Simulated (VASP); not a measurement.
# KBr (Fm-3m) in VASP: dielectric tensor with PBEsol

Aim: the dielectric tensor of KBr with PBEsol.

Program: VASP 6.6.1. These are calculated values, not measurements. Logs are shortened: lines on timing, memory, paths and dates and some standing lists are left out, and cuts for length are marked.

### Step 1. The cell of the first run

It takes space group Fm-3m (No. 225, cubic). The conventional cell has a = 6.600 Å, b = 6.600 Å, c = 6.600 Å, α = 90.00°, β = 90.00°, γ = 90.00°. K (site symmetry m-3m) has 6 Br at 3.30 Å within 4.3 Å. Within 4.3 Å of Br (site symmetry m-3m) lie 6 K at 3.30 Å.

### Step 2. Dielectric tensor, PBEsol

INCAR

```
PREC = Accurate
ENCUT = 400
EDIFF = 1E-8
ISMEAR = 0
SIGMA = 0.01
LREAL = F
LASPH = T
NELM = 120
ALGO = Normal
ISIF = 2
LWAVE = F
LCHARG = F
GGA = PS
LEPSILON = T
GGA_COMPAT = F
```

KPOINTS

```
Automatic mesh
0
Gamma
  5 5 5
```

POSCAR

```
KBr
1.0
    0.0000000000      3.3000000000      3.3000000000
    3.3000000000      0.0000000000      3.3000000000
    3.3000000000      3.3000000000      0.0000000000
K Br
1 1
Direct
    0.0000000000      0.0000000000      0.0000000000
    0.5000000000      0.5000000000      0.5000000000
```

Potentials or basis: VASP PAW PBE potentials, release 64 (K_sv, Br).

The run is started by

```sh
cat potpaw_PBE.64/K_sv/POTCAR potpaw_PBE.64/Br/POTCAR > POTCAR
mpirun -np 1 vasp_std > vasp.out
```

OUTCAR:

```text
PREC = Accurate
   ENCUT = 400
   EDIFF = 1E-8
   ISMEAR = 0
   LREAL = F
   LASPH = T
   NELM = 120
   ISIF = 2
   GGA = PS
   LEPSILON = T

 ion  position               nearest neighbor table
   1  0.000  0.000  0.000-   2 3.30   2 3.30   2 3.30   2 3.30   2 3.30   2 3.30
   2  0.500  0.500  0.500-   1 3.30   1 3.30   1 3.30   1 3.30   1 3.30   1 3.30

  LATTYP: Found a face centered cubic cell.
 ALAT       =     6.6000000000

  Lattice vectors:

 A1 = (   0.0000000000,   3.3000000000,   3.3000000000)
 A2 = (   3.3000000000,   0.0000000000,   3.3000000000)
 A3 = (   3.3000000000,   3.3000000000,   0.0000000000)

Analysis of symmetry for initial positions (statically):
=====================================================================
 Subroutine PRICEL returns:
 Original cell was already a primitive cell.

 Routine SETGRP: Setting up the symmetry group for a
 face centered cubic supercell.

 Subroutine GETGRP returns: Found 48 space group operations
 (whereof 48 operations were pure point group operations)
 out of a pool of 48 trial point group operations.

The static configuration has the point symmetry O_h .

Analysis of symmetry for dynamics (positions and initial velocities):
=====================================================================
 Subroutine PRICEL returns:
 Original cell was already a primitive cell.

 Routine SETGRP: Setting up the symmetry group for a
 face centered cubic supercell.

 Subroutine GETGRP returns: Found 48 space group operations
 (whereof 48 operations were pure point group operations)
 out of a pool of 48 trial point group operations.

The dynamic configuration has the point symmetry O_h .

 Subroutine INISYM returns: Found 48 space group operations
 (whereof 48 operations are pure point group operations),
 and found     1 'primitive' translations

----------------------------------------------------------------------------------------

                                     Primitive cell

  volume of cell :      71.8740
[... 286 lines left out ...]
     0.000000000  3.300000000  3.300000000    -0.151515152  0.151515152  0.151515152
     3.300000000  0.000000000  3.300000000     0.151515152 -0.151515152  0.151515152
     3.300000000  3.300000000  0.000000000     0.151515152  0.151515152 -0.151515152

 POSITION                                       TOTAL-FORCE (eV/Angst)
 -----------------------------------------------------------------------------------
      0.00000      0.00000      0.00000         0.000000      0.000000      0.000000
      3.30000      3.30000      3.30000         0.000000      0.000000      0.000000
 -----------------------------------------------------------------------------------
    total drift:                               -0.000000      0.000000      0.000000

  FREE ENERGIE OF THE ION-ELECTRON SYSTEM (eV)
  ---------------------------------------------------
  free  energy   TOTEN  =        -6.4583169241 eV

  energy  without entropy=       -6.4583169241  energy(sigma->0) =       -6.45831692

 HEAD OF MICROSCOPIC STATIC DIELECTRIC TENSOR (INDEPENDENT PARTICLE, excluding Hartree and local field effects)
 ------------------------------------------------------
           2.876367     0.000000    -0.000000
          -0.000000     2.876367     0.000000
          -0.000000    -0.000000     2.876367
 ------------------------------------------------------

 Free energy of the ion-electron system (eV)
  ---------------------------------------------------
  ---------------------------------------------------
  free energy    TOTEN  =        -0.36272380 eV

  energy without entropy =       -0.36272380

------------------------ aborting loop because EDIFF is reached ----------------------------------------

--------------------------------------- Ionic step        2  -------------------------------------------

------------------------ aborting loop because EDIFF is reached ----------------------------------------

--------------------------------------- Ionic step        3  -------------------------------------------

 Free energy of the ion-electron system (eV)
  ---------------------------------------------------
  ---------------------------------------------------
  free energy    TOTEN  =        -0.36272791 eV

  energy without entropy =       -0.36272791

------------------------ aborting loop because EDIFF is reached ----------------------------------------

 PIEZOELECTRIC TENSOR FIELD DIRECTION 3  (e Angst)
 -----------------------------------------------------------------------------
    -0.00009  0.00000  0.00000           ( -0.00000  0.00000  0.00000)
     0.00000 -0.00009 -0.00000           (  0.00000 -0.00000  0.00000)
    -0.00000 -0.00000 -0.00135           (  0.00000  0.00000  0.00001)

 PIEZOELECTRIC TENSOR FIELD DIRECTION 3  (C/m^2)
 -----------------------------------------------------------------------------
    -0.00002  0.00000  0.00000
     0.00000 -0.00002 -0.00000
    -0.00000 -0.00000 -0.00030

 MACROSCOPIC STATIC DIELECTRIC TENSOR (including local field effects in DFT)
 ------------------------------------------------------
           2.592949     0.000000     0.000000
           0.000000     2.592949     0.000000
          -0.000000    -0.000000     2.592949
 ------------------------------------------------------

 PIEZOELECTRIC TENSOR (including local field effects)  for field in x, y, z        (e  Angst)
          XX          YY          ZZ          XY          YZ          ZX
  --------------------------------------------------------------------------------
  x     0.00000     0.00000     0.00000     0.00000     0.00000     0.00000
  y     0.00000     0.00000     0.00000     0.00000     0.00000     0.00000
  z     0.00000     0.00000     0.00000     0.00000     0.00000     0.00000

 PIEZOELECTRIC TENSOR (including local field effects)  for field in x, y, z        (C/m^2)
          XX          YY          ZZ          XY          YZ          ZX
  --------------------------------------------------------------------------------
  x     0.00000     0.00000     0.00000     0.00000     0.00000     0.00000
  y     0.00000     0.00000     0.00000     0.00000     0.00000     0.00000
  z     0.00000     0.00000     0.00000     0.00000     0.00000     0.00000

 BORN EFFECTIVE CHARGES (including local field effects) (in |e|, cummulative output)
 ---------------------------------------------------------------------------------
 ion    1
    1     1.13055     0.00000    -0.00000
    2    -0.00000     1.13055     0.00000
    3    -0.00000    -0.00000     1.13055
 ion    2
    1    -1.13055    -0.00000     0.00000
    2     0.00000    -1.13055    -0.00000
    3     0.00000     0.00000    -1.13055
```

OSZICAR:

```text
N       E                     dE             d eps       ncg     rms          rms(c)
DAV:   1     0.885208810424E+02    0.88521E+02   -0.61021E+03   240   0.950E+02
DAV:   2    -0.558216634465E-01   -0.88577E+02   -0.82720E+02   276   0.241E+02
[... 12 lines left out ...]
RMM:   7    -0.362315758444E+00   -0.81628E-03   -0.28554E-04   925   0.819E-02    0.183E-02
RMM:   8    -0.362687586550E+00   -0.37183E-03   -0.10053E-04   938   0.442E-02    0.763E-03
RMM:   9    -0.362723568201E+00   -0.35982E-04   -0.86321E-05   967   0.214E-02    0.151E-03
RMM:  10    -0.362723384780E+00    0.18342E-06   -0.31370E-05  1015   0.104E-02    0.104E-03
RMM:  11    -0.362723455638E+00   -0.70858E-07   -0.31551E-05  1026   0.392E-03    0.113E-03
RMM:  12    -0.362723439571E+00    0.16067E-07   -0.82797E-06   963   0.196E-03    0.122E-03
RMM:  13    -0.362727911863E+00   -0.44723E-05   -0.79917E-06   953   0.136E-03    0.119E-03
```

stdout:

```text
POSCAR found type information on POSCAR K Br
 POSCAR found :  2 types and       2 ions
 scaLAPACK will be used
 -----------------------------------------------------------------------------
|                                                                             |
[... 28 lines left out ...]
 dielectric tensor                  component  3 :     0.129    -0.165     2.632
 Linear response to external field, progress :
  Direction:   1
 dielectric tensor                  component  1 :     2.593     0.212     0.068
 Linear response to external field, progress :
  Direction:   2
 dielectric tensor                  component  2 :     0.164     2.593    -0.092
 Linear response to external field, progress :
  Direction:   3
 dielectric tensor                  component  3 :     0.020     0.052     2.593
 Born effective charges drift removed
```

Run time: 2.9 min. Hardware: 1 thread of Intel Xeon Platinum 8259CL at 2.50GHz (Skylake/Cascade Lake), shared host; peak memory 0.18 GiB.

What came out:

```yaml
Band_gap_on_the_k_mesh: 4.28 eV
Electronic_dielectric_tensor_diagonal: 2.59
Born_charges_mean_of_the_diagonal: K +1.13; Br -1.13 e
```

Electronic dielectric tensor:
```
2.59 0.00 0.00
0.00 2.59 0.00
0.00 0.00 2.59
```

Born effective charge tensors (e):
atom 1, K
```
1.13 0.00 0.00
0.00 1.13 0.00
0.00 0.00 1.13
```
atom 2, Br
```
-1.13  0.00  0.00
 0.00 -1.13  0.00
 0.00  0.00 -1.13
```
